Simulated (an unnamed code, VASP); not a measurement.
Br: VASP beside the unnamed code

File INCAR:

```
SYSTEM = Br
ALGO     = Normal         ! electronic algorithm
EDIFF    = 1E-7           ! SCF threshold, eV
ENCUT    = 520            ! plane-wave cutoff, eV
GGA      = CA             ! functional
ISIF     = 2              ! what is computed and relaxed
ISMEAR   = 0              ! smearing method
LASPH    = .TRUE.         ! aspherical terms in the spheres
LCHARG   = .TRUE.         ! write CHGCAR
LELF     = .TRUE.         ! ELF
LREAL    = .FALSE.        ! projectors in reciprocal space
LVHAR    = .TRUE.       
LWAVE    = .FALSE.        ! write WAVECAR
NBANDS   = 22             ! bands
NELM     = 60             ! most SCF steps
PREC     = Accurate       ! precision mode
SIGMA    = 0.02           ! smearing width, eV
```

Contents of KPOINTS:

```
k-points
0
G
  8 8 4
  0 0 0
```

File POSCAR:

```
Br
1.0
    3.4968262690     -2.0736279842      0.0000000000
    3.4968262690      2.0736279842      0.0000000000
    0.0000000000      0.0000000000      8.5752373927
Br
4
Direct
    0.8487824555      0.1512175445      0.1190908492
    0.6512175445      0.3487824555      0.6190908492
    0.1512175445      0.8487824555      0.8809091508
    0.3487824555      0.6512175445      0.3809091508
```

Input for the unnamed code:

```yaml
crystal:
  lattice:
    - [3.496826269, -2.0736279842, 0.0]
    - [3.496826269, 2.0736279842, 0.0]
    - [0.0, 0.0, 8.5752373927]
  atoms:
    - { symbol: Br, position: [0.8487824555, 0.1512175445, 0.1190908492] }
    - { symbol: Br, position: [0.6512175445, 0.3487824555, 0.6190908492] }
    - { symbol: Br, position: [0.1512175445, 0.8487824555, 0.8809091508] }
    - { symbol: Br, position: [0.3487824555, 0.6512175445, 0.3809091508] }
basis:
  ecutwfc: 420
kpoints:
  mp_grid: { grid: [8, 8, 4] }
  band_path:
    path:
      - [[0.0, 0.0, 0.0], [0.5, 0.5, 0.0], [0.3379131, 0.6620869, 0.0]]
      - [[-0.3379131, 0.3379131, 0.0], [0.0, 0.0, 0.0], [0.0, 0.0, 0.5], [-0.3379131, 0.3379131, 0.5]]
      - [[0.3379131, 0.6620869, 0.5], [0.5, 0.5, 0.5], [0.5, 0.5, 0.0]]
      - [[0.0, 0.0, 0.0], [0.0, 0.5, 0.0], [0.0, 0.5, 0.5], [0.0, 0.0, 0.5], [0.5, 0.5, 0.5]]
    npoints: 14
hamiltonian:
  xc: lda
scf:
  occupations: { method: gaussian, width: 0.02 }
  n_extra_bands: 10
output:
  forces: true
  stress: true
  eigenvalues: true
  populations: true
  dos: { projected: true, de: 0.02, nscf_kmesh: { grid: [12, 12, 6] } }
  bader: true
```

Alike in both runs: task single point; functional LDA; k mesh 8 × 8 × 4; occupations gaussian, width 0.02 eV; no spin polarisation.

|  | VASP | unnamed code |
| --- | --- | --- |
| version | VASP 6.6.1 | unnamed code |
| potentials or method | VASP PAW LDA potentials, release 64 (Br) | scalar-relativistic, plane waves, PAW |
| plane-wave cutoff (eV) | 520 | 420 |
| valence electrons in the cell | 28 | 28 |

|  | VASP | unnamed code | unnamed code less VASP |
| --- | --- | --- | --- |
| gap on the k mesh at the Fermi level (eV) | 1.19 | 1.19 | 0.000 |
| least direct gap on the mesh (eV) | 1.25 | 1.25 | +0.001 |
| pressure (GPa) | -2.1 | -2.2 | -0.06 |
| traceless stress, the component that is largest in VASP (GPa) | 1.19 | 1.27 | +0.074 |
| rms of the force components (eV/Å) | 0.033 | 0.041 | +0.0087 |

LDA's correlation is that of Perdew and Zunger in VASP and of Perdew and Wang (1992) in the unnamed code. Atom by atom the forces differ by 0.012 eV/Å (rms over components).

How long it took:

- unnamed code: 57 s of wall time on 1 thread of an Arm Neoverse V2, started by `dft run input.yaml --threads 1 --pin off --max-ram 2560MiB --backend cpu --events-out ev --progress --plain --runs-dir out`.

Each time is that of a single run on a shared host, so it is rough. A run may also have computed things that aren't shown. The unnamed code was a development build. These times show the scale of the cost.
